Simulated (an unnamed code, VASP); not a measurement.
This is a calculation of Al2O3 for the unnamed code.

File input.yaml:

```yaml
crystal:
  lattice:
    - [2.38025, 1.3742379782, 4.3318666667]
    - [-2.38025, 1.3742379782, 4.3318666667]
    - [0.0, -2.7484759565, 4.3318666667]
  atoms:
    - { symbol: Al, position: [0.85216, 0.85216, 0.85216] }
    - { symbol: Al, position: [0.64784, 0.64784, 0.64784] }
    - { symbol: Al, position: [0.14784, 0.14784, 0.14784] }
    - { symbol: Al, position: [0.35216, 0.35216, 0.35216] }
    - { symbol: O, position: [0.05668, 0.75, 0.44332] }
    - { symbol: O, position: [0.75, 0.44332, 0.05668] }
    - { symbol: O, position: [0.44332, 0.05668, 0.75] }
    - { symbol: O, position: [0.94332, 0.25, 0.55668] }
    - { symbol: O, position: [0.25, 0.55668, 0.94332] }
    - { symbol: O, position: [0.55668, 0.94332, 0.25] }
hamiltonian:
  xc: rpbe
  pseudopotentials: { kind: paw }
  dispersion: d3bj
kpoints:
  mp_grid: { grid: [7, 7, 7] }
scf:
  occupations: { method: fermi_dirac, width: 0.05 }
output:
  forces: true
  stress: true
relax:
  f_tol: 0.01
  max_steps: 40
  cell: { stress_tol: 0.05 }
```

Potentials or basis: unnamed-code PAW.

Launch:

```sh
$ dft run input.yaml --threads 4 --pin off --max-ram 11264MiB --backend cpu --events-out ev --progress --plain --runs-dir out
```

Question: Set up the same calculation for VASP 6.6.1. Potentials there: VASP PAW PBE potentials, release 64 (Al, O).

Answer: As run (the cutoff follows the program's own potentials):

Contents of INCAR:

```
PREC = Accurate
ENCUT = 600
EDIFF = 1E-6
ISMEAR = -1
SIGMA = 0.05
LREAL = False
LASPH = True
NELM = 80
ALGO = Normal
ISIF = 3
LWAVE = False
LCHARG = False
GGA = RP
IVDW = 12
IBRION = 2
NSW = 60
EDIFFG = -0.01
```

File KPOINTS:

```
Automatic mesh
0
Gamma
  7 7 7
```

POSCAR

```
Al2O3
1.0
    2.3802500000      1.3742379782      4.3318666667
   -2.3802500000      1.3742379782      4.3318666667
    0.0000000000     -2.7484759565      4.3318666667
Al O
4 6
Direct
    0.8521600000      0.8521600000      0.8521600000
    0.6478400000      0.6478400000      0.6478400000
    0.1478400000      0.1478400000      0.1478400000
    0.3521600000      0.3521600000      0.3521600000
    0.0566800000      0.7500000000      0.4433200000
    0.7500000000      0.4433200000      0.0566800000
    0.4433200000      0.0566800000      0.7500000000
    0.9433200000      0.2500000000      0.5566800000
    0.2500000000      0.5566800000      0.9433200000
    0.5566800000      0.9433200000      0.2500000000
```

Potentials or basis: VASP PAW PBE potentials, release 64 (Al, O).

Run with:

```console
$ cat potpaw_PBE.64/Al/POTCAR potpaw_PBE.64/O/POTCAR > POTCAR
$ mpirun -np 1 vasp_std > vasp.out
```

Both were run:

|  | VASP | unnamed code | unnamed code less VASP |
| --- | --- | --- | --- |
| relaxed volume (Å³/atom) | 8.18 | 8.21 | +0.031 |
| relaxed length of the cell vector where the two differ most in proportion (Å) | 5.055 | 5.062 | +0.0066 |

VASP's potentials were made for PBE, not for RPBE.

Noted on the unnamed code's run: odd divisions of the mesh miss points on the zone boundary, where band edges often lie, so the gap on the mesh can be too wide; the plane-wave basis is chosen anew once the cell has moved, so the energies of steps on either side of that aren't comparable.

How long it took:

- unnamed code: 17 s of wall time on 4 threads of an Intel Xeon at 2.7 GHz, started by `dft run input.yaml --threads 4 --pin off --max-ram 11264MiB --backend cpu --events-out ev --progress --plain --runs-dir out`.

Each time is that of a single run on a shared host, so it is rough. The unnamed code's time covers its whole relaxation, of 8 steps. The unnamed code was a development build.
